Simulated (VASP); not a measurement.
# As in VASP: single point with PBE

Aim: the single point of As with PBE.

Program: VASP 6.6.1. These are calculated values, not measurements. Logs are shortened: lines on timing, memory, paths and dates and some standing lists are left out, and cuts for length are marked.

## (1) The cell of the first run

The cell holds a sheet with vacuum, 2 atoms: a = 3.605 Å, b = 3.605 Å, c = 26.600 Å, α = 90.00°, β = 90.00°, γ = 120.00°.

## (2) Single point, PBE

Input file INCAR:

```
ALGO = Normal ; DIPOL = 0.5 0.5 0.289
EDIFF = 1E-6 ; ENCUT = 400
GGA = PE ; GGA_COMPAT = False
IDIPOL = 3 ; ISIF = 2
ISMEAR = 0 ; LASPH = True
LCHARG = False ; LDIPOL = True
LREAL = False ; LWAVE = False
NBANDS = 12 ; NELM = 120
NELMDL = -8 ; PREC = Accurate
SIGMA = 0.03
```

Input file KPOINTS:

```
k-points
0
Gamma
  12 12 1
```

Input file POSCAR:

```
As
1.0
    3.6048451399      0.0000000000      0.0000000000
   -1.8024225700      3.1218874679      0.0000000000
    0.0000000000      0.0000000000     26.6000000028
As
2
Direct
    0.3333333333      0.6666666667      0.2633235159
    0.6666666667      0.3333333333      0.3156238525
```

Potentials or basis: VASP PAW PBE potentials, release 64 (As).

Launch:

```bash
$ cat potpaw_PBE.64/As/POTCAR > POTCAR
$ mpirun -np 1 vasp_std > vasp.out
```

OUTCAR:

```text
EDIFF = 1E-6
   ENCUT = 400
   GGA = PE
   ISIF = 2
   ISMEAR = 0
   LASPH = True
   LREAL = False
   NELM = 120
   NELMDL = -8
   PREC = Accurate

 ion  position               nearest neighbor table
   1  0.333  0.667  0.263-   2 2.50   2 2.50   2 2.50
   2  0.667  0.333  0.316-   1 2.50   1 2.50   1 2.50

  LATTYP: Found a hexagonal cell.
 ALAT       =     3.6048451399
 C/A-ratio  =     7.3789577556

  Lattice vectors:

 A1 = (   3.6048451399,   0.0000000000,   0.0000000000)
 A2 = (  -1.8024225700,   3.1218874679,   0.0000000000)
 A3 = (   0.0000000000,   0.0000000000,  26.6000000028)

Analysis of symmetry for initial positions (statically):
=====================================================================
 Subroutine PRICEL returns:
 Original cell was already a primitive cell.

 Routine SETGRP: Setting up the symmetry group for a
 hexagonal supercell.

 Subroutine GETGRP returns: Found 12 space group operations
 (whereof  6 operations were pure point group operations)
 out of a pool of 24 trial point group operations.

The static configuration has the point symmetry C_3v.
 The point group associated with its full space group is D_3d.

Analysis of symmetry for dynamics (positions and initial velocities):
=====================================================================
 Subroutine PRICEL returns:
 Original cell was already a primitive cell.

 Routine SETGRP: Setting up the symmetry group for a
 hexagonal supercell.

 Subroutine GETGRP returns: Found 12 space group operations
 (whereof  6 operations were pure point group operations)
 out of a pool of 24 trial point group operations.

The dynamic configuration has the point symmetry C_3v.
 The point group associated with its full space group is D_3d.

 Subroutine INISYM returns: Found 12 space group operations
 (whereof  6 operations are pure point group operations),
 and found     1 'primitive' translations

----------------------------------------------------------------------------------------

                                     Primitive cell

  volume of cell :     299.3543

  direct lattice vectors                    reciprocal lattice vectors
     3.604845140  0.000000000  0.000000000     0.277404427  0.160159521  0.000000000
    -1.802422570  3.121887468  0.000000000     0.000000000  0.320319041  0.000000000
     0.000000000  0.000000000 26.600000003     0.000000000  0.000000000  0.037593985

  length of vectors
     3.604845140  3.604845140 26.600000003     0.320319041  0.320319041  0.037593985

  position of ions in fractional coordinates (direct lattice)
     0.333333333  0.666666667  0.263323516
     0.666666667  0.333333333  0.315623853

  ion indices of the primitive-cell ions
   primitive index   ion index
                 1           1
                 2           2

----------------------------------------------------------------------------------------

 KPOINTS: k-points

Automatic generation of k-mesh.
 Grid dimensions read from file:
 generate k-points for:   12   12    1

 Generating k-lattice:

  Cartesian coordinates                     Fractional coordinates (reciprocal lattice)
     0.023117036  0.013346627  0.000000000     0.083333333  0.000000000  0.000000000
     0.000000000  0.026693253  0.000000000     0.000000000  0.083333333  0.000000000
     0.000000000  0.000000000  0.037593985     0.000000000  0.000000000  1.000000000

  Length of vectors
     0.026693253  0.026693253  0.037593985

  Shift w.r.t. Gamma in fractional coordinates (k-lattice)
     0.000000000  0.000000000  0.000000000

 Subroutine IBZKPT returns following result:
 ===========================================

 Found     19 irreducible k-points:

 Following reciprocal coordinates:
            Coordinates               Weight
  0.000000  0.000000  0.000000      1.000000
  0.083333  0.000000  0.000000      6.000000
  0.166667  0.000000  0.000000      6.000000
  0.250000  0.000000  0.000000      6.000000
  0.333333  0.000000  0.000000      6.000000
  0.416667  0.000000  0.000000      6.000000
[... 11 lines left out ...]
  0.333333  0.250000  0.000000     12.000000
  0.333333  0.333333  0.000000      2.000000
   k-points           NKPTS =     19   k-points in BZ     NKDIM =     19   number of bands    NBANDS=     12
   number of dos      NEDOS =    301   number of ions     NIONS =      2
   total plane-waves  NPLWV = 103680
   dimension x,y,z NGX =    24 NGY =   24 NGZ =  180
   dimension x,y,z NGXF=    48 NGYF=   48 NGZF=  360
   ions per type =               2
   NGX,Y,Z   is equivalent  to a cutoff of  11.07, 11.07, 11.25 a.u.
   NGXF,Y,Z  is equivalent  to a cutoff of  22.14, 22.14, 22.50 a.u.
 SYSTEM =  unknown system
   PREC   = accura    normal or accurate (medium, high low for compatibility)
   ISTART =      0    job   : 0-new  1-cont  2-samecut
   ICHARG =      2    charge: 1-file 2-atom 10-const
   ISPIN  =      1    spin polarized calculation?
   LNONCOLLINEAR =      F non collinear calculations
   LSORBIT =      F    spin-orbit coupling
   LASPH  =      T    aspherical Exc in radial PAW
   ENCUT  =  400.0 eV  29.40 Ry    5.42 a.u.   5.88  5.88 43.38*2*pi/ulx,y,z
   NELM   =    120;   NELMIN=  2; NELMDL= -8     # of ELM steps
   EDIFF  = 0.1E-05   stopping-criterion for ELM
   LREAL  =      F    real-space projection
   EDIFFG = 0.1E-04   stopping-criterion for IOM
   NSW    =      0    number of steps for IOM
   IBRION =     -1    ionic relax: 0-MD 1-quasi-New 2-CG
   NFREE  =      0    steps in history (QN), initial steepest desc. (CG)
   ISIF   =      2    stress and relaxation
   ISYM   =      2    0-nonsym 1-usesym 2-fastsym
   POTIM  = 0.5000    time-step for ionic-motion
   TEBEG  =    0.0;   TEEND  =   0.0 temperature during run
   PSTRESS=    0.0 pullay stress
   NELECT =      10.0000    total number of electrons
   NUPDOWN=      -1.0000    fix difference up-down
   EMIN   =  10.00;   EMAX   =-10.00  energy-range for DOS
   EFERMI =   0.00;   METHOD = LEGACY
   ISMEAR =     0;   SIGMA  =   0.03  broadening in eV -4-tet -1-fermi 0-gaus
   EFERMI_NEDOS =   21; number of points for ismear=-14 and -15
   IALGO  =     38    algorithm
   IMIX   =      4    mixing-type and parameters
     AMIX     =   0.40;   BMIX     =  1.00
     AMIX_MAG =   1.60;   BMIX_MAG =  1.00
  volume/ion in A,a.u.               =     149.68      1010.07
  Fermi-wavevector in a.u.,A,eV,Ry     =   0.527246  0.996350  3.782256  0.277988
  Thomas-Fermi vector in A             =   1.548319
   LORBIT       =      0    0 simple, 1 ext, 2 COOP (PROOUT), +10 PAW based schemes
   GGA     = PE    functional components
   LHFCALC =     F    Hartree Fock is set to
   AEXX    =    0.0000 exact exchange contribution
   IVDW    =     0    specifies the selected vdW correction
   LEPSILON=     F    determine dielectric tensor
   LRPA    =     F    only Hartree local field effects (RPA)
 non-spin polarized calculation
 Gauss-broadening in eV      SIGMA  =   0.03
  energy-cutoff  :      400.00
  volume of cell :      299.35
 maximum number of plane-waves:      5474
 NGX is ok and might be reduce to    24

 number of electron      10.0000000 magnetization

 dipolmoment           0.000000      0.000000     -0.000004 electrons x Angstroem

 number of electron       9.9999997 magnetization

 dipolmoment           0.000000      0.000000      0.000002 electrons x Angstroem

 Free energy of the ion-electron system (eV)
  ---------------------------------------------------
  ext. energy  EPLUGINS =         0.00000000
  ---------------------------------------------------
  free energy    TOTEN  =        -9.33312274 eV

  energy without entropy =       -9.33312274  energy(sigma->0) =       -9.33312274

 E-fermi :  -3.8050     XC(G=0):  -1.9800

 val. band max:       -3.9746269734   @ k =   0.0000   0.0000   0.0000
 cond. band min:      -2.3395181929   @ k =   0.3333   0.0000   0.0000
 fundamental gap:      1.6351087805
 Fermi energy:        -3.8050123831

 k-point     1 :       0.0000    0.0000    0.0000
  band No.  band energies     occupation
      1     -17.4416      2.00000
      2     -11.1113      2.00000
      3      -4.4908      2.00000
      4      -3.9746      2.00000
      5      -3.9746      2.00000
      6      -2.0277      0.00000
      7      -0.4625      0.00000
      8      -0.4625      0.00000
      9       0.8994      0.00000
     10       1.1464      0.00000
     11       1.5559      0.00000
     12       1.8449      0.00000

 k-point     2 :       0.0833    0.0000    0.0000
  band No.  band energies     occupation
      1     -17.3495      2.00000
      2     -11.0995      2.00000
      3      -4.8659      2.00000
      4      -4.4465      2.00000
      5      -4.1805      2.00000
      6      -1.4026      0.00000
      7      -0.5730      0.00000
      8      -0.2510      0.00000
      9       1.0293      0.00000
     10       1.2568      0.00000
     11       1.6631      0.00000
     12       1.9546      0.00000

 k-point     3 :       0.1667    0.0000    0.0000
  band No.  band energies     occupation
      1     -17.0758      2.00000
      2     -11.1125      2.00000
      3      -6.1792      2.00000
      4      -4.6374      2.00000
      5      -4.3522      2.00000
      6      -1.7051      0.00000
      7       0.1132      0.00000
      8       0.1665      0.00000
      9       1.3597      0.00000
     10       1.5920      0.00000
     11       1.9795      0.00000
     12       2.2743      0.00000

 k-point     4 :       0.2500    0.0000    0.0000
  band No.  band energies     occupation
      1     -16.6306      2.00000
      2     -11.3101      2.00000
      3      -7.1722      2.00000
      4      -5.1210      2.00000
      5      -4.3630      2.00000
      6      -2.2281      0.00000
      7       0.3552      0.00000
      8       0.4728      0.00000
      9       1.7263      0.00000
     10       2.1142      0.00000
     11       2.5031      0.00000
     12       2.7755      0.00000

 k-point     5 :       0.3333    0.0000    0.0000
  band No.  band energies     occupation
      1     -16.0402      2.00000
      2     -11.8643      2.00000
      3      -7.5714      2.00000
      4      -5.5138      2.00000
      5      -4.7018      2.00000
      6      -2.3395      0.00000
      7      -0.1100      0.00000
      8       0.5806      0.00000
      9       2.3971      0.00000
     10       2.5820      0.00000
     11       3.1628      0.00000
     12       3.5080      0.00000
[... 153 lines left out ...]
      1     -14.7278      2.00000
      2     -13.2045      2.00000
      3      -7.7167      2.00000
      4      -6.4098      2.00000
      5      -5.5135      2.00000
      6      -1.2720      0.00000
      7      -0.3116      0.00000
      8       0.2370      0.00000
      9       2.8502      0.00000
     10       4.7435      0.00000
     11       4.8496      0.00000
     12       5.0715      0.00000

 k-point    17 :       0.2500    0.2500    0.0000
  band No.  band energies     occupation
      1     -15.1619      2.00000
      2     -12.6603      2.00000
      3      -7.6912      2.00000
      4      -6.8801      2.00000
      5      -5.0065      2.00000
      6      -1.3144      0.00000
      7      -0.4450      0.00000
      8       0.9329      0.00000
      9       3.5008      0.00000
     10       3.5847      0.00000
     11       4.1655      0.00000
     12       4.4918      0.00000

 k-point    18 :       0.3333    0.2500    0.0000
  band No.  band energies     occupation
      1     -14.5271      2.00000
      2     -13.3057      2.00000
      3      -8.0965      2.00000
      4      -6.4042      2.00000
      5      -5.4952      2.00000
      6      -1.6917      0.00000
      7       0.1491      0.00000
      8       0.7178      0.00000
      9       3.7736      0.00000
     10       4.3969      0.00000
     11       4.6090      0.00000
     12       5.0798      0.00000

 k-point    19 :       0.3333    0.3333    0.0000
  band No.  band energies     occupation
      1     -13.9012      2.00000
      2     -13.9012      2.00000
      3      -8.3264      2.00000
      4      -5.9311      2.00000
      5      -5.9311      2.00000
      6      -1.9348      0.00000
      7       0.6249      0.00000
      8       0.6249      0.00000
      9       4.1238      0.00000
     10       4.9427      0.00000
     11       4.9427      0.00000
     12       5.7318      0.00000

------------------------ aborting loop because EDIFF is reached ----------------------------------------

 vacuum level on the upper side and lower side of the slab       (xc-potential included)        -0.007        -0.007

  FORCE on cell =-STRESS in cart. coord.  units (eV):
  Direction    XX          YY          ZZ          XY          YZ          ZX
  --------------------------------------------------------------------------------------
  -------------------------------------------------------------------------------------
  Total        0.0745543      0.0745543      0.1120013     -0.0000000     -0.0000000      0.0000000
  in kB        0.3990229      0.3990229      0.5994435     -0.0000000     -0.0000000      0.0000000
  external PRESSURE =       0.4658298 kB  Pullay stress =       0.0000000 kB

 VOLUME and BASIS-vectors are now :
 -----------------------------------------------------------------------------
  energy-cutoff  :      400.00
  volume of cell :      299.35
      direct lattice vectors                 reciprocal lattice vectors
     3.604845140  0.000000000  0.000000000     0.277404427  0.160159521  0.000000000
    -1.802422570  3.121887468  0.000000000     0.000000000  0.320319041  0.000000000
     0.000000000  0.000000000 26.600000003     0.000000000  0.000000000  0.037593985

 POSITION                                       TOTAL-FORCE (eV/Angst)
 -----------------------------------------------------------------------------------
     -0.00000      2.08126      7.00441         0.000000      0.000000     -0.085256
      1.80242      1.04063      8.39559        -0.000000      0.000000      0.085256
 -----------------------------------------------------------------------------------
    total drift:                                0.000000     -0.000000      0.000005

  FREE ENERGIE OF THE ION-ELECTRON SYSTEM (eV)
  ---------------------------------------------------
  free  energy   TOTEN  =        -9.3331227392 eV

  energy  without entropy=       -9.3331227392  energy(sigma->0) =       -9.33312274

 vacuum level on the upper side and lower side of the slab         1.407         1.407
```

Run time: 52 s. Hardware: 1 thread of Intel Xeon 8481C, shared host; peak memory 0.3 GiB.

Results:

| Property | Result |
| --- | --- |
| Free energy | -9.3331 eV |
| Largest force | 0.085 eV/Å |
| Band gap on the k mesh | 1.64 eV (least direct gap 1.95 eV) |

Forces in eV/Å, atoms in the order of the input:
```
As   0.000  0.000 -0.085
As   0.000  0.000  0.085
```
